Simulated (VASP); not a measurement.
Al6Ru, 14 atoms in the cell. The structure is orthorhombic, space group Cmcm (No. 63). Conventional cell: a = 7.666 Å, b = 6.752 Å, c = 9.255 Å, α = 90.00°, β = 90.00°, γ = 90.00°. Within 3.6 Å of Al (site symmetry 2) lie 2 Ru at 2.70 Å and 11 Al at 2.75 to 3.54 Å. Within 3.4 Å of Al (site symmetry m) lie 1 Ru at 2.57 Å and 10 Al at 2.66 to 3.06 Å. Within 3.6 Å of Al (site symmetry m) lie 2 Ru at 2.64 to 2.69 Å and 13 Al at 2.77 to 3.55 Å. Ru (site symmetry m2m) has 10 Al at 2.57 to 2.70 Å within 3.4 Å. 

* Program: VASP 6.6.1
* Task: relaxation of shape and atoms at fixed volume
* Functional: PBEsol
* Potentials or basis: VASP PAW PBE potentials, release 64 (Al, Ru_pv)
* Cutoff: 600 eV
* k mesh: 8 × 8 × 4
* Occupations: gaussian, width 0.1 eV
* Spin: no spin polarisation
* Dipole correction: no
* Further INCAR settings: ALGO = Fast; EDIFF = 1e-07; IBRION = 2; EDIFFG = -0.01; NSW = 50; ISIF = 4

Potentials or basis: VASP PAW PBE potentials, release 64 (Al, Ru_pv).

Launch:

```sh
$ cat potpaw_PBE.64/Al/POTCAR potpaw_PBE.64/Ru_pv/POTCAR > POTCAR
$ mpirun -np 4 vasp_std > vasp.out
```

Hardware: 4 MPI ranks on Oxide Virtual Turin-like Processor (shared host).

Task: Estimate the wall time of this run.

Result: Run time: 35 min on 4 MPI ranks on Oxide Virtual Turin-like Processor, with other jobs on the host, peak memory 0.79 GiB a rank. Counts: scf iterations 85, k points 63, ion steps 10.
